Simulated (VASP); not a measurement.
A run of VASP 6.6.1 is set up as follows.

INCAR

```
SYSTEM = Si
PREC = Accurate
ENCUT = 520
EDIFF = 1E-6
ISMEAR = -1
SIGMA = 0.02
LREAL = .FALSE.
LASPH = .TRUE.
NELM = 100
ALGO = Normal
ISIF = 2
LWAVE = .FALSE.
LCHARG = .FALSE.
LDIPOL = .TRUE.
IDIPOL = 3
DIPOL = 0.5 0.5 0.500
GGA = PS
NBANDS = 11
```

Contents of KPOINTS:

```
Automatic mesh
0
G
  7 7 1
  0 0 0
```

The input POSCAR:

```
Si
1.0
    3.8424174389      0.0000000000      0.0000000000
    0.0000000000      3.8424174389      0.0000000000
    0.0000000000      0.0000000000     17.3585000000
Si
2
Direct
    0.7500000000      0.0000000000      0.4608693230
    0.2500000000      0.0000000000      0.5391306770
```

Potentials or basis: VASP PAW PBE potentials, release 64 (Si).

Run with:

```console
$ cat potpaw_PBE.64/Si/POTCAR > POTCAR
$ mpirun -np 1 vasp_std > vasp.out
```

(1) Predict the largest force.

(2) Predict the band gap on the k mesh.

## Answers

(1) 1.186 eV/Å.

(2) zero (bands 4 and 5 overlap by 0.63 eV).

Caveat: the PAW data sets were made with another functional, which shifts forces and pressure a little.

Run time: the PBEsol single point behind this (2 atoms in its input) took 56 s (wall time) on one MPI rank of Intel Xeon Platinum 8488C (Sapphire Rapids). The host was shared with other jobs.
